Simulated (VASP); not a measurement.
CuNiAu, 3 atoms in the cell. Symmetry: P3m1, No. 156, trigonal system. The conventional cell has a = 2.746 Å, b = 2.746 Å, c = 6.341 Å, α = 90.00°, β = 90.00°, γ = 120.00°. Within 3.3 Å of Cu (site symmetry 3m) lie 3 Ni at 2.48 Å and 3 Au at 2.74 Å and 6 Cu at 2.75 Å. Ni (site symmetry 3m) has 3 Cu at 2.48 Å and 3 Au at 2.71 Å and 6 Ni at 2.75 Å within 3.3 Å. Within 3.6 Å of Au (site symmetry 3m) lie 3 Ni at 2.71 Å and 3 Cu at 2.74 Å and 6 Au at 2.75 Å. 

- Program: VASP 6.6.1
- Task: single point
- Functional: PBE
- Potentials or basis: VASP PAW PBE potentials, release 64 (Cu, Ni, Au)
- Cutoff: 600 eV
- k mesh: 3 × 3 × 1
- Occupations: methfessel-paxton, width 0.12 eV
- Spin: collinear spin, ferromagnetic start
- Starting moments: [2.0, 2.0, 2.0] μB
- Dipole correction: no
- Further INCAR settings: ALGO = Normal; EDIFF = 1e-06; NBANDS = 27

Potentials or basis: VASP PAW PBE potentials, release 64 (Cu, Ni, Au).

Run with:

```bash
$ cat potpaw_PBE.64/Cu/POTCAR potpaw_PBE.64/Ni/POTCAR potpaw_PBE.64/Au/POTCAR > POTCAR
$ mpirun -np 1 vasp_std > vasp.out
```

Hardware: 1 thread of AMD EPYC 7R43 64-Core Processor (Zen 3), on a shared host.

Task: Estimate the wall time of this run.

Result: Run time: 29 s on 1 thread of AMD EPYC 7R43 64-Core Processor (Zen 3) (shared host), peak memory 0.17 GiB. Counts: scf iterations 19, k points 3.
